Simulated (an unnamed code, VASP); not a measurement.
**Two plane-wave programs on InH2N**

```
CELL_PARAMETERS angstrom
3.61511 0.00000 0.00000
-1.80756 3.06939 0.00000
0.00000 0.00000 32.00000
ATOMIC_POSITIONS crystal
In 0.33366 0.66733 0.51226
N 0.66928 0.33855 0.48791
H 0.32843 0.65686 0.56617
H 0.66863 0.33726 0.45585
```

Change from the starting cell: strain along x +0.020, atoms relaxed.

Alike in both runs: functional PBE; dispersion D3(BJ); k mesh 9 × 9 × 1; occupations gaussian, width 0.02 eV; no spin polarisation.

The unnamed code relaxed the structure, and its values are those at the end. VASP's run is a single point on that final structure, the one shown.

|  | VASP | unnamed code |
| --- | --- | --- |
| version | VASP 6.6.1 | unnamed code |
| potentials or method | VASP PAW PBE potentials, release 64 (In_d, N, H), cutoff 520 eV | scalar-relativistic, plane waves, PAW |
| valence electrons in the cell | 20 | 20 |

|  | VASP | unnamed code | unnamed code less VASP |
| --- | --- | --- | --- |
| gap on the k mesh at the Fermi level (eV) | 2.19 | 2.19 | +0.004 |
| least direct gap on the mesh (eV) | 2.19 | 2.19 | +0.004 |
| rms of the force components (eV/Å) | 0.017 | 0.002 | -0.0153 |

The unnamed code's warnings: stress scf threshold loose.
